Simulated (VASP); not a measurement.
Input of a VASP 6.6.1 run:

INCAR

```
  ALGO = Normal
  EDIFF = 1E-6
  ENCUT = 500
  GGA = PE
  GGA_COMPAT = False
  ISIF = 2
  ISMEAR = 0
  LASPH = True
  LCHARG = False
  LREAL = False
  LWAVE = False
  NBANDS = 15
  NELM = 120
  PREC = Accurate
  SIGMA = 0.1
```

KPOINTS

```
k-points
0
Gamma
  4 4 4
```

The input POSCAR:

```
CsI
1.0
    0.0000000000      3.8618498360      3.8618498360
    3.8618498360      0.0000000000      3.8618498360
    3.8618498360      3.8618498360      0.0000000000
Cs I
1 1
Direct
    0.0000000000      0.0000000000      0.0000000000
    0.5000000000      0.5000000000      0.5000000000
```

Potentials or basis: VASP PAW PBE potentials, release 64 (Cs_sv, I).

The run is started by

```sh
$ cat potpaw_PBE.64/Cs_sv/POTCAR potpaw_PBE.64/I/POTCAR > POTCAR
$ mpirun -np 1 vasp_std > vasp.out
```

Question: Estimate the band gap on the k mesh.

Answer: 3.96 eV.

Question: Estimate the pressure.

Answer: 0.5 GPa.

Caveat: spin-orbit coupling is left out, which moves the levels of the heavy elements. A k mesh can miss the band edges.

Timing: the PBE single point behind this (2 atoms in its input) took 22 s of wall time on one MPI rank of Intel Xeon Platinum 8375C (Ice Lake). The host was shared with other jobs.
